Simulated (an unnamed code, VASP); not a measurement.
This is a calculation of Zn for VASP 6.6.1.

POSCAR

```
Zn
1.0
    0.0000000000      1.9515891866      1.9515891866
    1.9515891866      0.0000000000      1.9515891866
    1.9515891866      1.9515891866      0.0000000000
Zn
1
Direct
    0.0000000000      0.0000000000      0.0000000000
```

The input INCAR.step1:

```
SYSTEM = Zn
  ALGO = Normal
  EDIFF = 1E-5
  ENCUT = 520
  GGA = PE
  ISIF = 2
  ISMEAR = -1
  LASPH = .True.
  LCHARG = .False.
  LREAL = .False.
  LWAVE = .True.
  NBANDS = 12
  NELM = 60
  PREC = Accurate
  SIGMA = 0.05
```

Contents of INCAR.step2:

```
SYSTEM = Zn
  ALGO = Normal
  EDIFF = 1E-6
  ENCUT = 520
  GGA = PE
  HFSCREEN = 0.2079
  ISIF = 2
  ISMEAR = -1
  ISTART = 1
  LASPH = .True.
  LCHARG = .False.
  LHFCALC = .True.
  LREAL = .False.
  LWAVE = .False.
  NBANDS = 12
  NELM = 60
  PREC = Accurate
  PRECFOCK = Normal
  SIGMA = 0.05
```

File KPOINTS:

```
k-points
0
Gamma
  8 8 8
  0 0 0
```

Potentials or basis: VASP PAW PBE potentials, release 64 (Zn).

Launch:

```console
$ cat potpaw_PBE.64/Zn/POTCAR > POTCAR
$ cp INCAR.step1 INCAR
$ mpirun -np 1 vasp_std > vasp.out
$ cp INCAR.step2 INCAR
$ mpirun -np 1 vasp_std > vasp.out
```

Task: Translate it to the unnamed code. Potentials there: unnamed-code PAW.

Result: As run (the cutoff follows the program's own potentials):

The input input:

```
crystal:
  lattice:
    - [0.0, 1.9515891866, 1.9515891866]
    - [1.9515891866, 0.0, 1.9515891866]
    - [1.9515891866, 1.9515891866, 0.0]
  atoms:
    - { symbol: Zn, position: [0.0, 0.0, 0.0] }
hamiltonian:
  xc: hse06
  pseudopotentials: { kind: paw }
kpoints:
  mp_grid: { grid: [8, 8, 8] }
scf:
  occupations: { method: fermi_dirac, width: 0.05 }
output:
  forces: true
  stress: true
  eigenvalues: true
```

Both were run:

|  | VASP | unnamed code | unnamed code less VASP |
| --- | --- | --- | --- |
| gap on the k mesh at the Fermi level (eV) | none | none | - |
| pressure (GPa) | 2.0 | 1.9 | -0.04 |

A gap of «none» marks a metal or a gap that the smearing closes.

How long it took:

|  | VASP | unnamed code |
| --- | --- | --- |
| wall time | not given | 50 s |
| run on | 1 core | 2 threads |
| processor | Intel Xeon 6975P-C (Granite Rapids) | AMD EPYC 7R13 (Zen 3) |
| GPUs | none | 1 NVIDIA H100 GPU |
| launch command | `mpirun -np 1 vasp_std > vasp.out` | not recorded |

Each run was timed once on a shared host, so it is rough. A run may also have computed things that aren't shown. The unnamed code was a development build.
